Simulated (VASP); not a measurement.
# HfSeS in VASP: a series of runs

Runs on HfSeS. Level: PBE. Tasks: single point.

Program: VASP 6.6.1. These are calculated values, not measurements. Logs are shortened: lines on timing, memory, paths and dates and some standing lists are left out, and cuts for length are marked.

## (1) The cell of the first run

The cell holds a slab with vacuum, 3 atoms: a = 3.710 Å, b = 3.710 Å, c = 30.619 Å, α = 90.00°, β = 90.00°, γ = 120.00°.

## (2) Single point, PBE

File INCAR:

```
  ALGO = Normal
  DIPOL = 0.5 0.5 0.294
  EDIFF = 1E-6
  ENCUT = 400
  GGA = PE
  GGA_COMPAT = F
  IDIPOL = 3
  ISIF = 2
  ISMEAR = 0
  LASPH = T
  LCHARG = F
  LDIPOL = T
  LREAL = F
  LWAVE = F
  NBANDS = 18
  NELM = 120
  NELMDL = -8
  PREC = Accurate
  SIGMA = 0.01
```

File KPOINTS:

```
k-points
0
Gamma
  4 4 1
```

File POSCAR:

```
HfSeS
1.0
    3.7102804662      0.0000000000      0.0000000000
   -1.8551402331      3.2131971389      0.0000000000
    0.0000000000      0.0000000000     30.6188255920
Hf S Se
1 1 1
Direct
    0.0000000000      0.0000000000      0.2963609552
    0.3333333333      0.6666666667      0.3413978378
    0.6666666667      0.3333333333      0.2440516448
```

Potentials or basis: VASP PAW PBE potentials, release 64 (Hf_pv, S, Se).

Launch:

```
> cat potpaw_PBE.64/Hf_pv/POTCAR potpaw_PBE.64/S/POTCAR potpaw_PBE.64/Se/POTCAR > POTCAR
> mpirun -np 1 vasp_std > vasp.out
```

OUTCAR:

```text
EDIFF = 1E-6
   ENCUT = 400
   GGA = PE
   ISIF = 2
   ISMEAR = 0
   LASPH = T
   LREAL = F
   NELM = 120
   NELMDL = -8
   PREC = Accurate

 ion  position               nearest neighbor table
   1  0.000  0.000  0.296-   2 2.55   2 2.55   2 2.55   3 2.67   3 2.67   3 2.67
   2  0.333  0.667  0.341-   1 2.55   1 2.55   1 2.55
   3  0.667  0.333  0.244-   1 2.67   1 2.67   1 2.67

  LATTYP: Found a hexagonal cell.
 ALAT       =     3.7102804662
 C/A-ratio  =     8.2524288584

  Lattice vectors:

 A1 = (   3.7102804662,   0.0000000000,   0.0000000000)
 A2 = (  -1.8551402331,   3.2131971389,   0.0000000000)
 A3 = (   0.0000000000,   0.0000000000,  30.6188255920)

Analysis of symmetry for initial positions (statically):
=====================================================================
 Subroutine PRICEL returns:
 Original cell was already a primitive cell.

 Routine SETGRP: Setting up the symmetry group for a
 hexagonal supercell.

 Subroutine GETGRP returns: Found  6 space group operations
 (whereof  6 operations were pure point group operations)
 out of a pool of 24 trial point group operations.

The static configuration has the point symmetry C_3v.

Analysis of symmetry for dynamics (positions and initial velocities):
=====================================================================
 Subroutine PRICEL returns:
 Original cell was already a primitive cell.

 Routine SETGRP: Setting up the symmetry group for a
 hexagonal supercell.

 Subroutine GETGRP returns: Found  6 space group operations
 (whereof  6 operations were pure point group operations)
 out of a pool of 24 trial point group operations.

The dynamic configuration has the point symmetry C_3v.

 Subroutine INISYM returns: Found  6 space group operations
 (whereof  6 operations are pure point group operations),
 and found     1 'primitive' translations

----------------------------------------------------------------------------------------

                                     Primitive cell

  volume of cell :     365.0334

  direct lattice vectors                    reciprocal lattice vectors
     3.710280466  0.000000000  0.000000000     0.269521404  0.155608255  0.000000000
    -1.855140233  3.213197139  0.000000000     0.000000000  0.311216510  0.000000000
     0.000000000  0.000000000 30.618825592     0.000000000  0.000000000  0.032659646

  length of vectors
     3.710280466  3.710280466 30.618825592     0.311216510  0.311216510  0.032659646

  position of ions in fractional coordinates (direct lattice)
     0.000000000  0.000000000  0.296360955
     0.333333333  0.666666667  0.341397838
     0.666666667  0.333333333  0.244051645

  ion indices of the primitive-cell ions
   primitive index   ion index
                 1           1
                 2           2
                 3           3

----------------------------------------------------------------------------------------

 KPOINTS: k-points

Automatic generation of k-mesh.
 Grid dimensions read from file:
 generate k-points for:    4    4    1

 Generating k-lattice:

  Cartesian coordinates                     Fractional coordinates (reciprocal lattice)
     0.067380351  0.038902064  0.000000000     0.250000000  0.000000000  0.000000000
     0.000000000  0.077804128  0.000000000     0.000000000  0.250000000  0.000000000
     0.000000000  0.000000000  0.032659646     0.000000000  0.000000000  1.000000000

  Length of vectors
     0.077804128  0.077804128  0.032659646

  Shift w.r.t. Gamma in fractional coordinates (k-lattice)
     0.000000000  0.000000000  0.000000000

 Subroutine IBZKPT returns following result:
 ===========================================

 Found      4 irreducible k-points:

 Following reciprocal coordinates:
            Coordinates               Weight
  0.000000  0.000000  0.000000      1.000000
  0.250000  0.000000  0.000000      6.000000
  0.500000  0.000000  0.000000      3.000000
  0.250000  0.250000  0.000000      6.000000
   k-points           NKPTS =      4   k-points in BZ     NKDIM =      4   number of bands    NBANDS=     18
   number of dos      NEDOS =    301   number of ions     NIONS =      3
   total plane-waves  NPLWV = 115200
   dimension x,y,z NGX =    24 NGY =   24 NGZ =  200
   dimension x,y,z NGXF=    48 NGYF=   48 NGZF=  400
   ions per type =               1   1   1
   NGX,Y,Z   is equivalent  to a cutoff of  10.75, 10.75, 10.86 a.u.
   NGXF,Y,Z  is equivalent  to a cutoff of  21.51, 21.51, 21.72 a.u.
 SYSTEM =  unknown system
   PREC   = accura    normal or accurate (medium, high low for compatibility)
   ISTART =      0    job   : 0-new  1-cont  2-samecut
   ICHARG =      2    charge: 1-file 2-atom 10-const
   ISPIN  =      1    spin polarized calculation?
   LNONCOLLINEAR =      F non collinear calculations
   LSORBIT =      F    spin-orbit coupling
   LASPH  =      T    aspherical Exc in radial PAW
   ENCUT  =  400.0 eV  29.40 Ry    5.42 a.u.   6.05  6.05 49.93*2*pi/ulx,y,z
   NELM   =    120;   NELMIN=  2; NELMDL= -8     # of ELM steps
   EDIFF  = 0.1E-05   stopping-criterion for ELM
   LREAL  =      F    real-space projection
   EDIFFG = 0.1E-04   stopping-criterion for IOM
   NSW    =      0    number of steps for IOM
   IBRION =     -1    ionic relax: 0-MD 1-quasi-New 2-CG
   NFREE  =      0    steps in history (QN), initial steepest desc. (CG)
   ISIF   =      2    stress and relaxation
   ISYM   =      2    0-nonsym 1-usesym 2-fastsym
   POTIM  = 0.5000    time-step for ionic-motion
   TEBEG  =    0.0;   TEEND  =   0.0 temperature during run
   PSTRESS=    0.0 pullay stress
   NELECT =      22.0000    total number of electrons
   NUPDOWN=      -1.0000    fix difference up-down
   EMIN   =  10.00;   EMAX   =-10.00  energy-range for DOS
   EFERMI =   0.00;   METHOD = LEGACY
   ISMEAR =     0;   SIGMA  =   0.01  broadening in eV -4-tet -1-fermi 0-gaus
   EFERMI_NEDOS =   21; number of points for ismear=-14 and -15
   IALGO  =     38    algorithm
   IMIX   =      4    mixing-type and parameters
     AMIX     =   0.40;   BMIX     =  1.00
     AMIX_MAG =   1.60;   BMIX_MAG =  1.00
  volume/ion in A,a.u.               =     121.68       821.12
  Fermi-wavevector in a.u.,A,eV,Ry     =   0.641857  1.212934  5.605331  0.411980
  Thomas-Fermi vector in A             =   1.708335
   LORBIT       =      0    0 simple, 1 ext, 2 COOP (PROOUT), +10 PAW based schemes
   GGA     = PE    functional components
   LHFCALC =     F    Hartree Fock is set to
   AEXX    =    0.0000 exact exchange contribution
   IVDW    =     0    specifies the selected vdW correction
   LEPSILON=     F    determine dielectric tensor
   LRPA    =     F    only Hartree local field effects (RPA)
 non-spin polarized calculation
 Gauss-broadening in eV      SIGMA  =   0.01
  energy-cutoff  :      400.00
  volume of cell :      365.03
 maximum number of plane-waves:      6680
   NGX = 13   NGY = 13   NGZ = 99

 dipolmoment           0.000000      0.000000      0.000001 electrons x Angstroem

 number of electron      21.9999995 magnetization

 dipolmoment           0.000000      0.000000     -0.002478 electrons x Angstroem

 Free energy of the ion-electron system (eV)
  ---------------------------------------------------
  ext. energy  EPLUGINS =         0.00000000
  ---------------------------------------------------
  free energy    TOTEN  =       -21.84633827 eV

  energy without entropy =      -21.84633827  energy(sigma->0) =      -21.84633827

 E-fermi :  -3.9834     XC(G=0):  -2.2099

 val. band max:       -4.0437697104   @ k =   0.0000   0.0000   0.0000
 cond. band min:      -3.1812009809   @ k =   0.5000   0.0000   0.0000
 fundamental gap:      0.8625687295
 Fermi energy:        -3.9834183602

 k-point     1 :       0.0000    0.0000    0.0000
  band No.  band energies     occupation
      1     -35.2091      2.00000
      2     -35.1055      2.00000
      3     -35.1055      2.00000
      4     -17.2157      2.00000
      5     -15.9551      2.00000
      6      -8.3852      2.00000
      7      -6.9226      2.00000
      8      -6.9226      2.00000
      9      -5.1727      2.00000
     10      -4.0438      2.00000
     11      -4.0438      2.00000
     12      -2.4422      0.00000
     13      -2.4422      0.00000
     14      -1.7776      0.00000
     15       0.5783      0.00000
     16       1.2489      0.00000
     17       1.2502      0.00000
     18       1.3875      0.00000

 k-point     2 :       0.2500    0.0000    0.0000
  band No.  band energies     occupation
      1     -35.1947      2.00000
      2     -35.1806      2.00000
      3     -35.1227      2.00000
      4     -16.6404      2.00000
      5     -15.9425      2.00000
      6      -7.9759      2.00000
      7      -7.5533      2.00000
      8      -6.7259      2.00000
      9      -6.5731      2.00000
     10      -4.9797      2.00000
     11      -4.8195      2.00000
     12      -2.8167      0.00000
     13      -1.2056      0.00000
     14      -0.9112      0.00000
     15       0.4385      0.00000
     16       1.1851      0.00000
     17       2.0907      0.00000
     18       2.4010      0.00000

 k-point     3 :       0.5000    0.0000    0.0000
  band No.  band energies     occupation
      1     -35.2559      2.00000
      2     -35.1787      2.00000
      3     -35.1397      2.00000
      4     -16.1577      2.00000
      5     -15.7079      2.00000
      6      -9.0360      2.00000
      7      -7.3665      2.00000
      8      -6.7492      2.00000
      9      -6.5877      2.00000
     10      -5.5734      2.00000
     11      -5.1753      2.00000
     12      -3.1812      0.00000
     13      -0.5779      0.00000
     14      -0.5422      0.00000
     15       1.5376      0.00000
     16       1.6465      0.00000
     17       1.8167      0.00000
     18       2.5737      0.00000

 k-point     4 :       0.2500    0.2500    0.0000
  band No.  band energies     occupation
      1     -35.2270      2.00000
      2     -35.1797      2.00000
      3     -35.1683      2.00000
      4     -16.0520      2.00000
      5     -15.8324      2.00000
      6      -8.3165      2.00000
      7      -7.6771      2.00000
      8      -7.0637      2.00000
      9      -6.4382      2.00000
     10      -6.2486      2.00000
     11      -5.4858      2.00000
     12      -1.9205      0.00000
     13      -1.3719      0.00000
     14      -0.5792      0.00000
     15       0.6756      0.00000
     16       1.9578      0.00000
     17       3.1297      0.00000
     18       3.3601      0.00000

------------------------ aborting loop because EDIFF is reached ----------------------------------------

 vacuum level on the upper side and lower side of the slab       (xc-potential included)        -0.025         0.012

  FORCE on cell =-STRESS in cart. coord.  units (eV):
  Direction    XX          YY          ZZ          XY          YZ          ZX
  --------------------------------------------------------------------------------------
  -------------------------------------------------------------------------------------
  Total        0.5281330      0.5281330      0.3791561      0.0000000      0.0000000      0.0000000
  in kB        2.3180419      2.3180419      1.6641634      0.0000000      0.0000000      0.0000000
  external PRESSURE =       2.1000824 kB  Pullay stress =       0.0000000 kB

 VOLUME and BASIS-vectors are now :
 -----------------------------------------------------------------------------
  energy-cutoff  :      400.00
  volume of cell :      365.03
      direct lattice vectors                 reciprocal lattice vectors
     3.710280466  0.000000000  0.000000000     0.269521404  0.155608255  0.000000000
    -1.855140233  3.213197139  0.000000000     0.000000000  0.311216510  0.000000000
     0.000000000  0.000000000 30.618825592     0.000000000  0.000000000  0.032659646

 POSITION                                       TOTAL-FORCE (eV/Angst)
 -----------------------------------------------------------------------------------
      0.00000      0.00000      9.07422         0.000000      0.000000      0.059593
     -0.00000      2.14213     10.45320        -0.000000     -0.000000      0.103861
      1.85514      1.07107      7.47257        -0.000000     -0.000000     -0.163455
 -----------------------------------------------------------------------------------
    total drift:                               -0.000000     -0.000000     -0.000024

  FREE ENERGIE OF THE ION-ELECTRON SYSTEM (eV)
  ---------------------------------------------------
  free  energy   TOTEN  =       -21.8463382658 eV

  energy  without entropy=      -21.8463382658  energy(sigma->0) =      -21.84633827

 vacuum level on the upper side and lower side of the slab         1.743         1.781
```

Run time: 1.7 min. Hardware: 1 thread of Intel Xeon (Emerald Rapids), shared host; peak memory 0.32 GiB.

What came out:

```yaml
Free_energy: -21.8463 eV
Largest_force: 0.163 eV/Å
Band_gap_on_the_k_mesh: 0.86 eV (least direct gap 1.60 eV)
```

Forces in eV/Å, atoms in the order of the input:
```
Hf   0.000  0.000  0.060
S    0.000  0.000  0.104
Se   0.000  0.000 -0.163
```

Caveat: the k points lie up to 0.49 Å⁻¹ apart; spin-orbit coupling is left out, which moves the levels of the heavy elements.

## (3) Single point, PBE

File INCAR:

```
SYSTEM = HfSeS
PREC     = Accurate       ! precision mode
ENCUT    = 400            ! plane-wave cutoff, eV
EDIFF    = 1E-6           ! SCF threshold, eV
ISMEAR   = 0              ! smearing method
SIGMA    = 0.01           ! smearing width, eV
LREAL    = .False.        ! projectors in reciprocal space
LASPH    = .True.         ! aspherical terms in the spheres
NELM     = 120            ! most SCF steps
ALGO     = Normal         ! electronic algorithm
ISIF     = 2              ! what is computed and relaxed
LWAVE    = .False.        ! write WAVECAR
LCHARG   = .False.        ! write CHGCAR
LDIPOL   = .True.       
IDIPOL   = 3            
DIPOL    = 0.5 0.5 0.294
GGA      = PE             ! functional
NBANDS   = 18             ! bands
GGA_COMPAT= .False.      
NELMDL   = -8
```

File KPOINTS:

```
Automatic mesh
0
Gamma
  6 6 1
  0 0 0
```

POSCAR is that of step 2.

Potentials or basis: VASP PAW PBE potentials, release 64 (Hf_pv, S, Se).

Launch:

```
> cat potpaw_PBE.64/Hf_pv/POTCAR potpaw_PBE.64/S/POTCAR potpaw_PBE.64/Se/POTCAR > POTCAR
> mpirun -np 1 vasp_std > vasp.out
```

Run time: 49 s. Hardware: 1 thread of Intel Xeon 8481C, shared host; peak memory 0.34 GiB.

Results (log left out):

```yaml
Free_energy: -21.9297 eV
Largest_force: 0.209 eV/Å
Band_gap_on_the_k_mesh: 0.90 eV (least direct gap 1.64 eV)
```

Forces in eV/Å, atoms in the order of the input:
```
Hf   0.000  0.000  0.115
S    0.000  0.000  0.093
Se   0.000  0.000 -0.209
```

Levels at points of the mesh, in eV from the valence-band top:
| k point | band 8 | band 9 | band 10 | band 11 | band 12 | band 13 | band 14 | band 15 |
| --- | --- | --- | --- | --- | --- | --- | --- | --- |
| (0.00, 0.00, 0.00) | -2.86 | -1.12 | 0.00 | 0.00 | 1.64 | 1.64 | 2.31 | 4.64 |
| (0.50, 0.00, 0.00) | -2.68 | -2.53 | -1.52 | -1.13 | 0.90 | 3.51 | 3.55 | 5.60 |

Caveat: spin-orbit coupling is left out, which moves the levels of the heavy elements.

## (4) Single point, PBE

INCAR is that of step 3.

File KPOINTS:

```
Automatic mesh
0
Gamma
  6 6 1
  0 0 0.5
```

POSCAR is that of step 3.

Launch:

```
> cat potpaw_PBE.64/Hf_pv/POTCAR potpaw_PBE.64/S/POTCAR potpaw_PBE.64/Se/POTCAR > POTCAR
> mpirun -np 1 vasp_std > vasp.out
```

Wall time 44 s (1 thread of Intel Xeon 8481C, shared host); peak memory 0.34 GiB.

The run converged. Its results:

```
Free energy            : -21.9297 eV
Largest force          : 0.209 eV/Å
Band gap on the k mesh : 0.90 eV (least direct gap 1.64 eV)
```

Forces on the atoms (eV/Å):
```
Hf   0.000  0.000  0.115
S    0.000  0.000  0.093
Se   0.000  0.000 -0.209
```

Levels at points of the mesh, in eV from the valence-band top:
| k point | band 9 | band 10 | band 11 | band 12 | band 13 | band 14 |
| --- | --- | --- | --- | --- | --- | --- |
| (0.00, 0.00, 0.50) | -1.12 | 0.00 | 0.00 | 1.64 | 1.64 | 2.31 |
| (0.50, 0.00, 0.50) | -2.53 | -1.52 | -1.13 | 0.90 | 3.51 | 3.55 |

Caveat: spin-orbit coupling is left out, which moves the levels of the heavy elements.

## (5) Overview

```tsv
k mesh	gap on the mesh (eV)	largest force (eV/Å)
4 × 4 × 1	0.86	0.16
6 × 6 × 1	0.90	0.21
6 × 6 × 1, shifted	0.90	0.21
```

Alike in all rows: task single point; level PBE; potentials or basis VASP PAW PBE potentials, release 64 (Hf_pv, S, Se); no spin polarisation; cell as given; cutoff (eV) 400; smearing gaussian 0.01 eV.

Caveats: some runs use coarse meshes; spin-orbit coupling is left out, which moves the levels of the heavy elements.

Total energies depend on the potentials used, so only differences within one code and one set of settings carry meaning.
